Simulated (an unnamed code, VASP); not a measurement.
## Two plane-wave programs on Se

```
Se
1.0
     4.71512    0.00000    0.00000
    -2.35756    4.08341    0.00000
     0.00000    0.00000    3.14604
Se
3
Direct
  0.00000 0.00000 0.00000
  0.33333 0.66667 0.50000
  0.66667 0.33333 0.50000
```

Alike in both runs: task single point; functional LDA; k mesh 9 × 9 × 11; occupations fermi-dirac, width 0.1 eV; no spin polarisation.

|  | VASP | unnamed code |
| --- | --- | --- |
| version | VASP 6.6.1 | unnamed code |
| potentials or method | VASP PAW LDA potentials, release 64 (Se) | plane waves (420 eV) with PAW, scalar-relativistic |
| plane-wave cutoff (eV) | 520 | 420 |
| valence electrons in the cell | 18 | 48 |

|  | VASP | unnamed code | unnamed code less VASP |
| --- | --- | --- | --- |
| pressure (GPa) | -3.0 | -3.1 | -0.12 |
| traceless stress, the component that is largest in VASP (GPa) | 1.17 | 1.21 | +0.038 |

The unnamed code warns that its potentials were made for another functional, while VASP's fit it. LDA's correlation is that of Perdew and Zunger in VASP and of Perdew and Wang (1992) in the unnamed code. VASP's potentials hold 18 valence electrons a cell and the unnamed code's 48, so a difference there can come from the potentials and not from the codes.

Run times:

|  | VASP | unnamed code |
| --- | --- | --- |
| wall time | not given | 3.1 s |
| run on | 1 core | 2 threads |
| processor | AMD EPYC 9R45 (Zen 5) | AMD EPYC 7R43 (Zen 3) |
| launch command | `mpirun -np 1 vasp_std > vasp.out` | `dft run input.yaml --threads 2 --pin off --max-ram 5120MiB --backend cpu --events-out ev --progress --plain --runs-dir out` |

Each time is that of a single run on a host shared with other jobs, which can slow it. A time includes anything else that the run computed. The unnamed code was a development build.
